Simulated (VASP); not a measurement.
# Ge (I4_1/amd) in VASP: notebook

Aim: see how the results for Ge move with the level of theory and the settings. Levels: PBEsol, r2SCAN. Tasks: single point.

All numbers are computed with VASP 6.6.1; they aren't measurements. Logs are shortened: lines on timing, memory, paths and dates and some standing lists are left out, and cuts for length are marked.

### Step 1. The cell of the first run

It takes space group I4_1/amd (No. 141, tetragonal). The conventional cell has a = 5.207 Å, b = 5.207 Å, c = 2.846 Å, α = 90.00°, β = 90.00°, γ = 90.00°. Ge (site symmetry -4m2) has 10 Ge at 2.70 to 3.37 Å within 3.6 Å.

### Step 2. Single point, PBEsol

File INCAR:

```
SYSTEM = Ge
PREC     = Accurate       ! precision mode
ENCUT    = 520            ! plane-wave cutoff, eV
EDIFF    = 1E-6           ! SCF threshold, eV
ISMEAR   = 0              ! smearing method
SIGMA    = 0.1            ! smearing width, eV
LREAL    = .FALSE.        ! projectors in reciprocal space
LASPH    = .TRUE.         ! aspherical terms in the spheres
NELM     = 80             ! most SCF steps
ALGO     = Normal         ! electronic algorithm
ISIF     = 2              ! what is computed and relaxed
LWAVE    = .FALSE.        ! write WAVECAR
LCHARG   = .FALSE.        ! write CHGCAR
GGA      = PS             ! functional
NBANDS   = 21             ! bands
```

File KPOINTS:

```
Automatic mesh
0
G
  16 16 16
  0 0 0
```

File POSCAR:

```
Ge
1.0
   -2.6033005382      2.6033005382      1.4232407679
    2.6033005382     -2.6033005382      1.4232407679
    2.6033005382      2.6033005382     -1.4232407679
Ge
2
Direct
    0.2500000000      0.7500000000      0.5000000000
    0.5000000000      0.5000000000      0.0000000000
```

Potentials or basis: VASP PAW PBE potentials, release 64 (Ge_d).

Launch:

```
$ cat potpaw_PBE.64/Ge_d/POTCAR > POTCAR
$ mpirun -np 1 vasp_std > vasp.out
```

OUTCAR:

```text
SYSTEM = Ge
   PREC = Accurate
   ENCUT = 520
   EDIFF = 1E-6
   ISMEAR = 0
   LREAL = .FALSE.
   LASPH = .TRUE.
   NELM = 80
   ISIF = 2
   GGA = PS

 ion  position               nearest neighbor table
   1  0.250  0.750  0.500-   2 2.70   2 2.70   2 2.70   2 2.70
   2  0.500  0.500  0.000-   1 2.70   1 2.70   1 2.70   1 2.70

  LATTYP: Found a body centered tetragonal cell.
 ALAT       =     5.2066010764
 C/A-ratio  =     0.5467062857

  Lattice vectors:

 A1 = (  -2.6033005382,   2.6033005382,   1.4232407679)
 A2 = (   2.6033005382,  -2.6033005382,   1.4232407679)
 A3 = (   2.6033005382,   2.6033005382,  -1.4232407679)

Analysis of symmetry for initial positions (statically):
=====================================================================
 Subroutine PRICEL returns:
 Original cell was already a primitive cell.

 Routine SETGRP: Setting up the symmetry group for a
 body centered tetragonal supercell.

 Subroutine GETGRP returns: Found 16 space group operations
 (whereof  8 operations were pure point group operations)
 out of a pool of 16 trial point group operations.

The static configuration has the point symmetry D_2d.
 The point group associated with its full space group is D_4h.

Analysis of symmetry for dynamics (positions and initial velocities):
=====================================================================
 Subroutine PRICEL returns:
 Original cell was already a primitive cell.

 Routine SETGRP: Setting up the symmetry group for a
 body centered tetragonal supercell.

 Subroutine GETGRP returns: Found 16 space group operations
 (whereof  8 operations were pure point group operations)
 out of a pool of 16 trial point group operations.

The dynamic configuration has the point symmetry D_2d.
 The point group associated with its full space group is D_4h.

 Subroutine INISYM returns: Found 16 space group operations
 (whereof  8 operations are pure point group operations),
 and found     1 'primitive' translations

----------------------------------------------------------------------------------------

                                     Primitive cell

  volume of cell :      38.5822

  direct lattice vectors                    reciprocal lattice vectors
    -2.603300538  2.603300538  1.423240768     0.000000000  0.192063879  0.351310903
     2.603300538 -2.603300538  1.423240768     0.192063879  0.000000000  0.351310903
[... 83 lines left out ...]
   ENCUT  =  520.0 eV  38.22 Ry    6.18 a.u.   7.34  7.34  7.34*2*pi/ulx,y,z
   NELM   =     80;   NELMIN=  2; NELMDL= -5     # of ELM steps
   EDIFF  = 0.1E-05   stopping-criterion for ELM
   LREAL  =      F    real-space projection
   EDIFFG = 0.1E-04   stopping-criterion for IOM
   NSW    =      0    number of steps for IOM
   IBRION =     -1    ionic relax: 0-MD 1-quasi-New 2-CG
   NFREE  =      0    steps in history (QN), initial steepest desc. (CG)
   ISIF   =      2    stress and relaxation
   ISYM   =      2    0-nonsym 1-usesym 2-fastsym
   POTIM  = 0.5000    time-step for ionic-motion
   TEBEG  =    0.0;   TEEND  =   0.0 temperature during run
   PSTRESS=    0.0 pullay stress
   NELECT =      28.0000    total number of electrons
   NUPDOWN=      -1.0000    fix difference up-down
   EMIN   =  10.00;   EMAX   =-10.00  energy-range for DOS
   EFERMI =   0.00;   METHOD = LEGACY
   ISMEAR =     0;   SIGMA  =   0.10  broadening in eV -4-tet -1-fermi 0-gaus
   EFERMI_NEDOS =   21; number of points for ismear=-14 and -15
   IALGO  =     38    algorithm
   IMIX   =      4    mixing-type and parameters
     AMIX     =   0.40;   BMIX     =  1.00
     AMIX_MAG =   1.60;   BMIX_MAG =  1.00
  volume/ion in A,a.u.               =      19.29       130.18
  Fermi-wavevector in a.u.,A,eV,Ry     =   1.471178  2.780123 29.447964  2.164364
  Thomas-Fermi vector in A             =   2.586345
   LORBIT       =      0    0 simple, 1 ext, 2 COOP (PROOUT), +10 PAW based schemes
   GGA     = PS    functional components
   LHFCALC =     F    Hartree Fock is set to
   AEXX    =    0.0000 exact exchange contribution
   IVDW    =     0    specifies the selected vdW correction
   LEPSILON=     F    determine dielectric tensor
   LRPA    =     F    only Hartree local field effects (RPA)
 non-spin polarized calculation
 Gauss-broadening in eV      SIGMA  =   0.10
  energy-cutoff  :      520.00
  volume of cell :       38.58
 maximum number of plane-waves:      1065
 NGX is ok and might be reduce to    30

 number of electron      28.0000012 magnetization

 Free energy of the ion-electron system (eV)
  ---------------------------------------------------
  ext. energy  EPLUGINS =         0.00000000
  ---------------------------------------------------
  free energy    TOTEN  =        -9.52042012 eV

  energy without entropy =       -9.51687526  energy(sigma->0) =       -9.51864769

 E-fermi :   6.2392     XC(G=0): -11.2658

 val. band max:        6.2368239820   @ k =  -0.2500   0.3125   0.1875
 cond. band min:       6.2438365921   @ k =  -0.3125   0.3125   0.1875
 fundamental gap:      0.0070126101
 Fermi energy:         6.2392307818

 k-point     1 :       0.0000    0.0000    0.0000
  band No.  band energies     occupation
      1     -18.4207      2.00000
      2     -18.3790      2.00000
      3     -18.3509      2.00000
      4     -18.3489      2.00000
      5     -18.2596      2.00000
      6     -18.2596      2.00000
[... 565 lines left out ...]
     20      17.9435      0.00000
     21      18.5286      0.00000

 [... further k-points ...]

------------------------ aborting loop because EDIFF is reached ----------------------------------------

  FORCE on cell =-STRESS in cart. coord.  units (eV):
  Direction    XX          YY          ZZ          XY          YZ          ZX
  --------------------------------------------------------------------------------------
  -------------------------------------------------------------------------------------
  Total       -0.8787045     -0.8787045     -0.8646160      0.0000000      0.0000000      0.0000000
  in kB      -36.4893770    -36.4893770    -35.9043326      0.0000000      0.0000000      0.0000000
  external PRESSURE =     -36.2943622 kB  Pullay stress =       0.0000000 kB

 VOLUME and BASIS-vectors are now :
 -----------------------------------------------------------------------------
  energy-cutoff  :      520.00
  volume of cell :       38.58
      direct lattice vectors                 reciprocal lattice vectors
    -2.603300538  2.603300538  1.423240768     0.000000000  0.192063879  0.351310903
     2.603300538 -2.603300538  1.423240768     0.192063879  0.000000000  0.351310903
     2.603300538  2.603300538 -1.423240768     0.192063879  0.192063879  0.000000000

 POSITION                                       TOTAL-FORCE (eV/Angst)
 -----------------------------------------------------------------------------------
      2.60330      0.00000      0.71162        -0.000000      0.000000      0.000000
      0.00000      0.00000      1.42324         0.000000     -0.000000     -0.000000
 -----------------------------------------------------------------------------------
    total drift:                                0.000000     -0.000000      0.000000

  FREE ENERGIE OF THE ION-ELECTRON SYSTEM (eV)
  ---------------------------------------------------
  free  energy   TOTEN  =        -9.5204201174 eV

  energy  without entropy=       -9.5168752585  energy(sigma->0) =       -9.51864769
```

Wall time 6.3 min (1 thread of Intel Xeon 8259CL, shared host); peak memory 0.34 GiB.

Results:

```yaml
Free_energy: -9.5204 eV
Pressure: -3.6 GPa
Band_gap_on_the_k_mesh: zero (bands 14 and 15 overlap by 5.09 eV)
```

Levels at points of the mesh, in eV from the Fermi level:
```tsv
k point	band 11	band 12	band 13	band 14	band 15	band 16	band 17	band 18
(0.00, 0.00, 0.00)	-12.99	-4.14	-2.22	-2.22	3.34	7.36	7.36	7.69
(0.50, 0.00, 0.00)	-8.03	-6.29	-2.69	-1.91	-1.33	2.48	3.41	5.29
(0.50, 0.50, 0.00)	-10.33	-10.33	0.64	0.64	1.85	1.85	7.12	7.12
(0.50, 0.50, 0.50)	-8.74	-8.74	-5.68	-5.68	5.81	5.81	10.61	10.61
```

Caveat: the cell stands under tension; the PAW data sets were made with another functional, which shifts forces and pressure a little.

(Part 1 of 2 ends here.)
